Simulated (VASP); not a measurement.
# Mn (Fd-3m) in VASP: a series of runs, part 2 of 2

VASP 6.6.1.

## (4) Single point, BLYP (14.52 Å³/atom)

This run uses another cell than the first one, of 14.52 Å³/atom.

File INCAR:

```
PREC     = Accurate       # precision mode
ENCUT    = 500            # plane-wave cutoff, eV
EDIFF    = 1E-6           # SCF threshold, eV
ISMEAR   = -1             # smearing method
SIGMA    = 0.1            # smearing width, eV
LREAL    = False          # projectors in reciprocal space
LASPH    = True           # aspherical terms in the spheres
NELM     = 120            # most SCF steps
ALGO     = Normal         # electronic algorithm
ISIF     = 2              # what is computed and relaxed
LWAVE    = False          # write WAVECAR
LCHARG   = False          # write CHGCAR
GGA      = B5             # functional
ALDAX    = 1.0          
AGGAX    = 1.0          
AGGAC    = 1.0          
ALDAC    = 0.0          
NBANDS   = 20             # bands
GGA_COMPAT= False
```

File KPOINTS:

```
Automatic mesh
0
Gamma
  12 12 12
```

File POSCAR:

```
Mn
1.0
    0.0000000000      2.4394901407      2.4394901407
    2.4394901407      0.0000000000      2.4394901407
    2.4394901407      2.4394901407      0.0000000000
Mn
2
Direct
    0.1250000000      0.1250000000      0.1250000000
    0.8750000000      0.8750000000      0.8750000000
```

Potentials or basis: VASP PAW PBE potentials, release 64 (Mn_pv).

Run with:

```bash
$ cat potpaw_PBE.64/Mn_pv/POTCAR > POTCAR
$ mpirun -np 1 vasp_std > vasp.out
```

OUTCAR:

```text
PREC = Accurate
   ENCUT = 500
   EDIFF = 1E-6
   ISMEAR = -1
   LREAL = False
   LASPH = True
   NELM = 120
   ISIF = 2
   GGA = B5

 ion  position               nearest neighbor table
   1  0.125  0.125  0.125-   2 2.11   2 2.11   2 2.11   2 2.11
   2  0.875  0.875  0.875-   1 2.11   1 2.11   1 2.11   1 2.11

  LATTYP: Found a face centered cubic cell.
 ALAT       =     4.8789802814

  Lattice vectors:

 A1 = (   0.0000000000,   2.4394901407,   2.4394901407)
 A2 = (   2.4394901407,   0.0000000000,   2.4394901407)
 A3 = (   2.4394901407,   2.4394901407,   0.0000000000)

Analysis of symmetry for initial positions (statically):
=====================================================================
 Subroutine PRICEL returns:
 Original cell was already a primitive cell.

 Routine SETGRP: Setting up the symmetry group for a
 face centered cubic supercell.

 Subroutine GETGRP returns: Found 48 space group operations
 (whereof 12 operations were pure point group operations)
 out of a pool of 48 trial point group operations.

The static configuration has the point symmetry D_3d.
 The point group associated with its full space group is O_h .

Analysis of symmetry for dynamics (positions and initial velocities):
=====================================================================
 Subroutine PRICEL returns:
 Original cell was already a primitive cell.

 Routine SETGRP: Setting up the symmetry group for a
 face centered cubic supercell.

 Subroutine GETGRP returns: Found 48 space group operations
 (whereof 12 operations were pure point group operations)
 out of a pool of 48 trial point group operations.

The dynamic configuration has the point symmetry D_3d.
 The point group associated with its full space group is O_h .

 Subroutine INISYM returns: Found 48 space group operations
 (whereof 12 operations are pure point group operations),
 and found     1 'primitive' translations

----------------------------------------------------------------------------------------

                                     Primitive cell

  volume of cell :      29.0354

  direct lattice vectors                    reciprocal lattice vectors
     0.000000000  2.439490141  2.439490141    -0.204960861  0.204960861  0.204960861
     2.439490141  0.000000000  2.439490141     0.204960861 -0.204960861  0.204960861
     2.439490141  2.439490141  0.000000000     0.204960861  0.204960861 -0.204960861

  length of vectors
     3.449960042  3.449960042  3.449960042     0.355002625  0.355002625  0.355002625

  position of ions in fractional coordinates (direct lattice)
     0.125000000  0.125000000  0.125000000
     0.875000000  0.875000000  0.875000000

  ion indices of the primitive-cell ions
   primitive index   ion index
                 1           1
                 2           2

----------------------------------------------------------------------------------------

 KPOINTS: Automatic mesh

Automatic generation of k-mesh.
 Grid dimensions read from file:
 generate k-points for:   12   12   12

 Generating k-lattice:

  Cartesian coordinates                     Fractional coordinates (reciprocal lattice)
    -0.017080072  0.017080072  0.017080072     0.083333333  0.000000000  0.000000000
     0.017080072 -0.017080072  0.017080072     0.000000000  0.083333333  0.000000000
     0.017080072  0.017080072 -0.017080072     0.000000000  0.000000000  0.083333333

  Length of vectors
     0.029583552  0.029583552  0.029583552

  Shift w.r.t. Gamma in fractional coordinates (k-lattice)
     0.000000000  0.000000000  0.000000000

 Subroutine IBZKPT returns following result:
 ===========================================

 Found     72 irreducible k-points:

 Following reciprocal coordinates:
            Coordinates               Weight
  0.000000  0.000000  0.000000      1.000000
  0.083333  0.000000  0.000000      8.000000
  0.166667  0.000000  0.000000      8.000000
  0.250000  0.000000  0.000000      8.000000
  0.333333  0.000000  0.000000      8.000000
  0.416667  0.000000  0.000000      8.000000
[... 16 lines left out ...]
  0.500000  0.166667  0.000000     24.000000
 -0.416667  0.166667  0.000000     24.000000
 [... further k-points ...]
   k-points           NKPTS =     72   k-points in BZ     NKDIM =     72   number of bands    NBANDS=     20
   number of dos      NEDOS =    301   number of ions     NIONS =      2
   total plane-waves  NPLWV =  21952
   dimension x,y,z NGX =    28 NGY =   28 NGZ =   28
   dimension x,y,z NGXF=    56 NGYF=   56 NGZF=   56
   ions per type =               2
   NGX,Y,Z   is equivalent  to a cutoff of  13.49, 13.49, 13.49 a.u.
   NGXF,Y,Z  is equivalent  to a cutoff of  26.99, 26.99, 26.99 a.u.
 SYSTEM =  unknown system
   PREC   = accura    normal or accurate (medium, high low for compatibility)
   ISTART =      0    job   : 0-new  1-cont  2-samecut
   ICHARG =      2    charge: 1-file 2-atom 10-const
   ISPIN  =      1    spin polarized calculation?
   LNONCOLLINEAR =      F non collinear calculations
   LSORBIT =      F    spin-orbit coupling
   LASPH  =      T    aspherical Exc in radial PAW
   ENCUT  =  500.0 eV  36.75 Ry    6.06 a.u.   6.29  6.29  6.29*2*pi/ulx,y,z
   NELM   =    120;   NELMIN=  2; NELMDL= -5     # of ELM steps
   EDIFF  = 0.1E-05   stopping-criterion for ELM
   LREAL  =      F    real-space projection
   EDIFFG = 0.1E-04   stopping-criterion for IOM
   NSW    =      0    number of steps for IOM
   IBRION =     -1    ionic relax: 0-MD 1-quasi-New 2-CG
   NFREE  =      0    steps in history (QN), initial steepest desc. (CG)
   ISIF   =      2    stress and relaxation
   ISYM   =      2    0-nonsym 1-usesym 2-fastsym
   POTIM  = 0.5000    time-step for ionic-motion
   TEBEG  =    0.0;   TEEND  =   0.0 temperature during run
   PSTRESS=    0.0 pullay stress
   NELECT =      26.0000    total number of electrons
   NUPDOWN=      -1.0000    fix difference up-down
   EMIN   =  10.00;   EMAX   =-10.00  energy-range for DOS
   EFERMI =   0.00;   METHOD = LEGACY
   ISMEAR =    -1;   SIGMA  =   0.10  broadening in eV -4-tet -1-fermi 0-gaus
   EFERMI_NEDOS =   21; number of points for ismear=-14 and -15
   IALGO  =     38    algorithm
   IMIX   =      4    mixing-type and parameters
     AMIX     =   0.40;   BMIX     =  1.00
     AMIX_MAG =   1.60;   BMIX_MAG =  1.00
  volume/ion in A,a.u.               =      14.52        97.97
  Fermi-wavevector in a.u.,A,eV,Ry     =   1.577939  2.981872 33.877031  2.489892
  Thomas-Fermi vector in A             =   2.678545
   LORBIT       =      0    0 simple, 1 ext, 2 COOP (PROOUT), +10 PAW based schemes
   GGA     = B5    functional components
   LHFCALC =     F    Hartree Fock is set to
   AEXX    =    0.0000 exact exchange contribution
   IVDW    =     0    specifies the selected vdW correction
   LEPSILON=     F    determine dielectric tensor
   LRPA    =     F    only Hartree local field effects (RPA)
 non-spin polarized calculation
  energy-cutoff  :      500.00
  volume of cell :       29.04
 maximum number of plane-waves:       754
 NGX is ok and might be reduce to    28

 number of electron      26.0000008 magnetization

 Free energy of the ion-electron system (eV)
  ---------------------------------------------------
  ext. energy  EPLUGINS =         0.00000000
  ---------------------------------------------------
  free energy    TOTEN  =       -13.55155890 eV

  energy without entropy =      -13.48140871  energy(sigma->0) =      -13.51648381

 E-fermi :   7.0430     XC(G=0): -11.3040

 val. band max:        7.0270765722   @ k =  -0.4167   0.4167   0.0000
 cond. band min:       7.0676644754   @ k =   0.5000   0.5000   0.0000
 fundamental gap:      0.0405879032
 Fermi energy:         7.0429946729

 k-point     1 :       0.0000    0.0000    0.0000
  band No.  band energies     occupation
      1     -40.7630      2.00000
      2     -40.7630      2.00000
      3     -40.7630      2.00000
      4     -39.9523      2.00000
      5     -39.9523      2.00000
      6     -39.9523      2.00000
[... 12 lines left out ...]
     19      22.1258      0.00000
     20      22.1258      0.00000

 k-point     2 :       0.0833    0.0000    0.0000
  band No.  band energies     occupation
      1     -40.7702      2.00000
      2     -40.7702      2.00000
      3     -40.7630      2.00000
      4     -39.9537      2.00000
      5     -39.9450      2.00000
      6     -39.9450      2.00000
[... 498 lines left out ...]
 k-point    24 :      -0.4167    0.1667    0.0000
  band No.  band energies     occupation
      1     -40.9360      2.00000
      2     -40.8782      2.00000
      3     -40.6512      2.00000
      4     -40.0779      2.00000
      5     -39.8360      2.00000
      6     -39.7880      2.00000
[... 12 lines left out ...]
     19      15.5692      0.00000
     20      17.3128      0.00000

 [... further k-points ...]
[... 5 lines left out ...]
  --------------------------------------------------------------------------------------
  -------------------------------------------------------------------------------------
  Total        2.5064328      2.5064328      2.5064328     -0.0000000     -0.0000000      0.0000000
  in kB      138.3055010    138.3055010    138.3055010     -0.0000000     -0.0000000      0.0000000
  external PRESSURE =     138.3055010 kB  Pullay stress =       0.0000000 kB

 VOLUME and BASIS-vectors are now :
 -----------------------------------------------------------------------------
  energy-cutoff  :      500.00
  volume of cell :       29.04
      direct lattice vectors                 reciprocal lattice vectors
     0.000000000  2.439490141  2.439490141    -0.204960861  0.204960861  0.204960861
     2.439490141  0.000000000  2.439490141     0.204960861 -0.204960861  0.204960861
     2.439490141  2.439490141  0.000000000     0.204960861  0.204960861 -0.204960861

 POSITION                                       TOTAL-FORCE (eV/Angst)
 -----------------------------------------------------------------------------------
      0.60987      0.60987      0.60987        -0.000000     -0.000000     -0.000000
      4.26911      4.26911      4.26911         0.000000      0.000000      0.000000
 -----------------------------------------------------------------------------------
    total drift:                                0.000000     -0.000000     -0.000000

  FREE ENERGIE OF THE ION-ELECTRON SYSTEM (eV)
  ---------------------------------------------------
  free  energy   TOTEN  =       -13.5515589010 eV

  energy  without entropy=      -13.4814087103  energy(sigma->0) =      -13.51648381
```

It took 38 s on 1 thread of Intel Xeon (Emerald Rapids), shared host; peak memory 0.17 GiB.

Results:

| Property | Result |
| --- | --- |
| Free energy | -13.5516 eV |
| Pressure | 13.8 GPa |
| Band gap on the k mesh | zero (bands 13 and 14 overlap by 0.67 eV) |

Levels at points of the mesh, in eV from the Fermi level:
| k point | band 10 | band 11 | band 12 | band 13 | band 14 | band 15 | band 16 | band 17 |
| --- | --- | --- | --- | --- | --- | --- | --- | --- |
| (0.00, 0.00, 0.00) | -1.81 | -1.81 | -1.81 | 0.39 | 0.39 | 0.39 | 2.37 | 2.37 |
| (0.50, 0.00, 0.00) | -2.13 | -1.87 | -1.87 | -0.33 | 1.11 | 1.11 | 2.02 | 2.02 |
| (0.50, 0.50, 0.00) | -1.79 | -0.55 | -0.55 | 0.02 | 0.02 | 2.24 | 2.24 | 3.76 |

Caveat: the cell stands under pressure; the PAW data sets were made with another functional, which shifts forces and pressure a little; the run has no spin polarisation.

## (5) Overview

```csv
spin,cell,cutoff (eV),smearing,gap on the mesh (eV),pressure (GPa),moment (μB)
"collinear, antiferromagnetic start","a = 3.593 Å, angles 60.0°, 2 atoms",520,fermi-dirac 0.05 eV,none,4.8,0.00
"collinear, antiferromagnetic start","a = 3.638 Å, angles 60.0°, 2 atoms",520,fermi-dirac 0.05 eV,none,2.2,0.00
off,"a = 3.450 Å, angles 60.0°, 2 atoms",500,fermi-dirac 0.1 eV,none,13.8,-
```

Alike in all rows: task single point; level BLYP; potentials or basis VASP PAW PBE potentials, release 64 (Mn_pv); k mesh 12 × 12 × 12.

Caveats: the PAW data sets were made with another functional, which shifts forces and pressure a little; the cell stands under pressure (at least some runs); the antiferromagnetic order is the one typed at the start, and another may lie lower (at least some runs).

Absolute energies hang on the potentials; compare differences alone.

The gap in the log of VASP goes by the Fermi energy; the results here count the filled bands.